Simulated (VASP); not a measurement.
# MoSeS (m.b) in VASP: single point with PBEsol+D3(BJ)

Aim: the single point of MoSeS (m.b) with PBEsol+D3(BJ).

Program: VASP 6.6.1. These are calculated values, not measurements. Logs are shortened: lines on timing, memory, paths and dates and some standing lists are left out, and cuts for length are marked.

**1. The cell of the first run**

The cell holds a slab with vacuum, 3 atoms: a = 3.225 Å, b = 3.225 Å, c = 24.520 Å, α = 90.00°, β = 90.00°, γ = 120.00°.

**2. Single point, PBEsol+D3(BJ)**

Contents of INCAR:

```
SYSTEM = MoSeS
ALGO = Normal
DIPOL = 0.5 0.5 0.619
EDIFF = 1E-6
ENCUT = 400
GGA = PS
GGA_COMPAT = .False.
IDIPOL = 3
ISIF = 2
ISMEAR = 0
IVDW = 12
LASPH = .True.
LCHARG = .True.
LDIPOL = .True.
LELF = .True.
LREAL = .False.
LVACPOTAV = .True.
LVHAR = .True.
LWAVE = .False.
NBANDS = 20
NELM = 120
NELMDL = -8
PREC = Accurate
SIGMA = 0.04
```

Contents of KPOINTS:

```
k-points
0
Gamma
  12 12 1
  0 0 0
```

Contents of POSCAR:

```
MoSeS
1.0
    3.2249205688      0.0000000000      0.0000000000
   -1.6124602844      2.7928631377      0.0000000000
    0.0000000000      0.0000000000     24.5200000000
S Mo Se
1 1 1
Direct
    0.3333333333      0.6666666667      0.5546002556
    0.6666666667      0.3333333333      0.6161909648
    0.3333333333      0.6666666667      0.6849023529
```

Potentials or basis: VASP PAW PBE potentials, release 64 (S, Mo_sv, Se).

Run with:

```bash
$ cat potpaw_PBE.64/S/POTCAR potpaw_PBE.64/Mo_sv/POTCAR potpaw_PBE.64/Se/POTCAR > POTCAR
$ mpirun -np 1 vasp_std > vasp.out
```

OUTCAR:

```text
SYSTEM = MoSeS
   EDIFF = 1E-6
   ENCUT = 400
   GGA = PS
   ISIF = 2
   ISMEAR = 0
   IVDW = 12
   LASPH = .True.
   LREAL = .False.
   NELM = 120
   NELMDL = -8
   PREC = Accurate
 IVDW          = 12

 ion  position               nearest neighbor table
   1  0.333  0.667  0.555-   2 2.40   2 2.40   2 2.40
   2  0.667  0.333  0.616-   1 2.40   1 2.40   1 2.40   3 2.51   3 2.51   3 2.51
   3  0.333  0.667  0.685-   2 2.51   2 2.51   2 2.51

  LATTYP: Found a hexagonal cell.
 ALAT       =     3.2249205688
 C/A-ratio  =     7.6032880429

  Lattice vectors:

 A1 = (   3.2249205688,   0.0000000000,   0.0000000000)
 A2 = (  -1.6124602844,   2.7928631377,   0.0000000000)
 A3 = (   0.0000000000,   0.0000000000,  24.5200000000)

Analysis of symmetry for initial positions (statically):
=====================================================================
 Subroutine PRICEL returns:
 Original cell was already a primitive cell.

 Routine SETGRP: Setting up the symmetry group for a
 hexagonal supercell.

 Subroutine GETGRP returns: Found  6 space group operations
 (whereof  6 operations were pure point group operations)
 out of a pool of 24 trial point group operations.

The static configuration has the point symmetry C_3v.

Analysis of symmetry for dynamics (positions and initial velocities):
=====================================================================
 Subroutine PRICEL returns:
 Original cell was already a primitive cell.

 Routine SETGRP: Setting up the symmetry group for a
 hexagonal supercell.

 Subroutine GETGRP returns: Found  6 space group operations
 (whereof  6 operations were pure point group operations)
 out of a pool of 24 trial point group operations.

The dynamic configuration has the point symmetry C_3v.

 Subroutine INISYM returns: Found  6 space group operations
 (whereof  6 operations are pure point group operations),
 and found     1 'primitive' translations

----------------------------------------------------------------------------------------

                                     Primitive cell

  volume of cell :     220.8458

  direct lattice vectors                    reciprocal lattice vectors
     3.224920569  0.000000000  0.000000000     0.310085157  0.179027749  0.000000000
    -1.612460284  2.792863138  0.000000000     0.000000000  0.358055497  0.000000000
     0.000000000  0.000000000 24.520000000     0.000000000  0.000000000  0.040783034

  length of vectors
     3.224920569  3.224920569 24.520000000     0.358055497  0.358055497  0.040783034

  position of ions in fractional coordinates (direct lattice)
     0.333333333  0.666666667  0.554600256
     0.666666667  0.333333333  0.616190965
     0.333333333  0.666666667  0.684902353

  ion indices of the primitive-cell ions
   primitive index   ion index
                 1           1
                 2           2
                 3           3

----------------------------------------------------------------------------------------

 KPOINTS: k-points

Automatic generation of k-mesh.
 Grid dimensions read from file:
 generate k-points for:   12   12    1

 Generating k-lattice:

  Cartesian coordinates                     Fractional coordinates (reciprocal lattice)
     0.025840430  0.014918979  0.000000000     0.083333333  0.000000000  0.000000000
     0.000000000  0.029837958  0.000000000     0.000000000  0.083333333  0.000000000
     0.000000000  0.000000000  0.040783034     0.000000000  0.000000000  1.000000000

  Length of vectors
     0.029837958  0.029837958  0.040783034

  Shift w.r.t. Gamma in fractional coordinates (k-lattice)
     0.000000000  0.000000000  0.000000000

 Subroutine IBZKPT returns following result:
 ===========================================

 Found     19 irreducible k-points:

 Following reciprocal coordinates:
            Coordinates               Weight
  0.000000  0.000000  0.000000      1.000000
  0.083333  0.000000  0.000000      6.000000
  0.166667 -0.000000  0.000000      6.000000
  0.250000  0.000000  0.000000      6.000000
  0.333333 -0.000000  0.000000      6.000000
  0.416667  0.000000  0.000000      6.000000
[... 11 lines left out ...]
  0.333333  0.250000  0.000000     12.000000
  0.333333  0.333333  0.000000      2.000000
   k-points           NKPTS =     19   k-points in BZ     NKDIM =     19   number of bands    NBANDS=     20
   number of dos      NEDOS =    301   number of ions     NIONS =      3
   total plane-waves  NPLWV =  92160
   dimension x,y,z NGX =    24 NGY =   24 NGZ =  160
   dimension x,y,z NGXF=    48 NGYF=   48 NGZF=  320
   ions per type =               1   1   1
   NGX,Y,Z   is equivalent  to a cutoff of  12.37, 12.37, 10.85 a.u.
   NGXF,Y,Z  is equivalent  to a cutoff of  24.74, 24.74, 21.70 a.u.
 SYSTEM =  MoSeS
   PREC   = accura    normal or accurate (medium, high low for compatibility)
   ISTART =      0    job   : 0-new  1-cont  2-samecut
   ICHARG =      2    charge: 1-file 2-atom 10-const
   ISPIN  =      1    spin polarized calculation?
   LNONCOLLINEAR =      F non collinear calculations
   LSORBIT =      F    spin-orbit coupling
   LASPH  =      T    aspherical Exc in radial PAW
   ENCUT  =  400.0 eV  29.40 Ry    5.42 a.u.   5.26  5.26 39.99*2*pi/ulx,y,z
   NELM   =    120;   NELMIN=  2; NELMDL= -8     # of ELM steps
   EDIFF  = 0.1E-05   stopping-criterion for ELM
   LREAL  =      F    real-space projection
   EDIFFG = 0.1E-04   stopping-criterion for IOM
   NSW    =      0    number of steps for IOM
   IBRION =     -1    ionic relax: 0-MD 1-quasi-New 2-CG
   NFREE  =      0    steps in history (QN), initial steepest desc. (CG)
   ISIF   =      2    stress and relaxation
   ISYM   =      2    0-nonsym 1-usesym 2-fastsym
   POTIM  = 0.5000    time-step for ionic-motion
   TEBEG  =    0.0;   TEEND  =   0.0 temperature during run
   PSTRESS=    0.0 pullay stress
   NELECT =      26.0000    total number of electrons
   NUPDOWN=      -1.0000    fix difference up-down
   EMIN   =  10.00;   EMAX   =-10.00  energy-range for DOS
   EFERMI =   0.00;   METHOD = LEGACY
   ISMEAR =     0;   SIGMA  =   0.04  broadening in eV -4-tet -1-fermi 0-gaus
   EFERMI_NEDOS =   21; number of points for ismear=-14 and -15
   IALGO  =     38    algorithm
   IMIX   =      4    mixing-type and parameters
     AMIX     =   0.40;   BMIX     =  1.00
     AMIX_MAG =   1.60;   BMIX_MAG =  1.00
  volume/ion in A,a.u.               =      73.62       496.78
  Fermi-wavevector in a.u.,A,eV,Ry     =   0.802361  1.516242  8.759192  0.643782
  Thomas-Fermi vector in A             =   1.910023
   LORBIT       =      0    0 simple, 1 ext, 2 COOP (PROOUT), +10 PAW based schemes
   GGA     = PS    functional components
   LHFCALC =     F    Hartree Fock is set to
   AEXX    =    0.0000 exact exchange contribution
   IVDW    =    12    specifies the selected vdW correction
   LEPSILON=     F    determine dielectric tensor
   LRPA    =     F    only Hartree local field effects (RPA)
 non-spin polarized calculation
 Gauss-broadening in eV      SIGMA  =   0.04
  energy-cutoff  :      400.00
  volume of cell :      220.85
 maximum number of plane-waves:      4032
 NGX is ok and might be reduce to    24
   NGX = 11   NGY = 11   NGZ = 79

 dipolmoment           0.000000      0.000000      0.000018 electrons x Angstroem

 number of electron      25.9999999 magnetization

 dipolmoment           0.000000      0.000000     -0.034815 electrons x Angstroem

 Free energy of the ion-electron system (eV)
  ---------------------------------------------------
  ext. energy  EPLUGINS =         0.00000000
  ---------------------------------------------------
  free energy    TOTEN  =       -22.47586447 eV

  energy without entropy =      -22.47586447  energy(sigma->0) =      -22.47586447

 E-fermi :  -2.2089     XC(G=0):  -3.2162

 val. band max:       -2.5827205488   @ k =   0.0000   0.0000   0.0000
 cond. band min:      -1.0002857108   @ k =   0.3333   0.3333   0.0000
 fundamental gap:      1.5824348379
 Fermi energy:        -2.2089076977

 k-point     1 :       0.0000    0.0000    0.0000
  band No.  band energies     occupation
      1     -63.2773      2.00000
      2     -37.4828      2.00000
      3     -37.2679      2.00000
      4     -37.2679      2.00000
      5     -16.9221      2.00000
      6     -15.5337      2.00000
[... 12 lines left out ...]
     19       3.0547      0.00000
     20       3.1060      0.00000

 k-point     2 :       0.0833    0.0000    0.0000
  band No.  band energies     occupation
      1     -63.2751      2.00000
      2     -37.4782      2.00000
      3     -37.2911      2.00000
      4     -37.2732      2.00000
      5     -16.8203      2.00000
      6     -15.4852      2.00000
[... 12 lines left out ...]
     19       3.2402      0.00000
     20       3.2531      0.00000

 k-point     3 :       0.1667   -0.0000    0.0000
  band No.  band energies     occupation
      1     -63.2692      2.00000
      2     -37.4656      2.00000
      3     -37.3533      2.00000
      4     -37.2875      2.00000
      5     -16.5295      2.00000
      6     -15.3474      2.00000
[... 12 lines left out ...]
     19       3.6332      0.00000
     20       3.6718      0.00000

 k-point     4 :       0.2500    0.0000    0.0000
  band No.  band energies     occupation
      1     -63.2611      2.00000
      2     -37.4483      2.00000
      3     -37.4370      2.00000
      4     -37.3069      2.00000
      5     -16.0949      2.00000
      6     -15.1445      2.00000
[... 314 lines left out ...]
 k-point    18 :       0.3333    0.2500    0.0000
  band No.  band energies     occupation
      1     -63.2419      2.00000
      2     -37.5446      2.00000
      3     -37.4414      2.00000
      4     -37.4071      2.00000
      5     -14.8268      2.00000
      6     -14.5343      2.00000
[... 12 lines left out ...]
     19       5.3274      0.00000
     20       6.4728      0.00000

 k-point    19 :       0.3333    0.3333    0.0000
  band No.  band energies     occupation
      1     -63.2408      2.00000
      2     -37.5205      2.00000
      3     -37.4796      2.00000
      4     -37.4048      2.00000
      5     -14.7471      2.00000
      6     -14.4875      2.00000
[... 12 lines left out ...]
     19       4.6143      0.00000
     20       6.8524      0.00000

------------------------ aborting loop because EDIFF is reached ----------------------------------------

 Edisp (eV)   -0.78808

 E8    (eV) :    -0.5277

  FORCE on cell =-STRESS in cart. coord.  units (eV):
  Direction    XX          YY          ZZ          XY          YZ          ZX
  --------------------------------------------------------------------------------------
  -------------------------------------------------------------------------------------
  Total      -1.32811    -1.32811     0.12252     0.00000    -0.00000     0.00000
  in kB      -9.63507    -9.63507     0.88885     0.00000    -0.00000     0.00000
  external pressure =       -6.13 kB  Pullay stress =        0.00 kB

 VOLUME and BASIS-vectors are now :
 -----------------------------------------------------------------------------
  energy-cutoff  :      400.00
  volume of cell :      220.85
      direct lattice vectors                 reciprocal lattice vectors
     3.224920569  0.000000000  0.000000000     0.310085157  0.179027749  0.000000000
    -1.612460284  2.792863138  0.000000000     0.000000000  0.358055497  0.000000000
     0.000000000  0.000000000 24.520000000     0.000000000  0.000000000  0.040783034

 POSITION                                       TOTAL-FORCE (eV/Angst)
 -----------------------------------------------------------------------------------
     -0.00000      1.86191     13.59880        -0.000000      0.000000     -0.076063
      1.61246      0.93095     15.10900         0.000000     -0.000000      0.001936
     -0.00000      1.86191     16.79381        -0.000000     -0.000000      0.074127
 -----------------------------------------------------------------------------------
    total drift:                               -0.000000      0.000000     -0.000238

  FREE ENERGIE OF THE ION-ELECTRON SYSTEM (eV)
  ---------------------------------------------------
  free  energy   TOTEN  =       -23.2639450472 eV

  energy  without entropy=      -23.2639450472  energy(sigma->0) =      -23.26394505

 vacuum level on the upper side and lower side of the slab         2.746         3.445
```

Wall time 3.5 min (1 thread of Intel Xeon 8259CL, shared host); peak memory 0.3 GiB.

What came out:

```yaml
Free_energy: -23.2639 eV
Largest_force: 0.076 eV/Å
Band_gap_on_the_k_mesh: 1.58 eV, indirect (least direct gap 1.62 eV)
Dispersion_energy_per_atom: -0.263 eV
```

Forces on the atoms (eV/Å):
```
S    0.000  0.000 -0.076
Mo   0.000  0.000  0.002
Se   0.000  0.000  0.074
```

Caveat: the PAW data sets were made with another functional, which shifts forces and pressure a little.
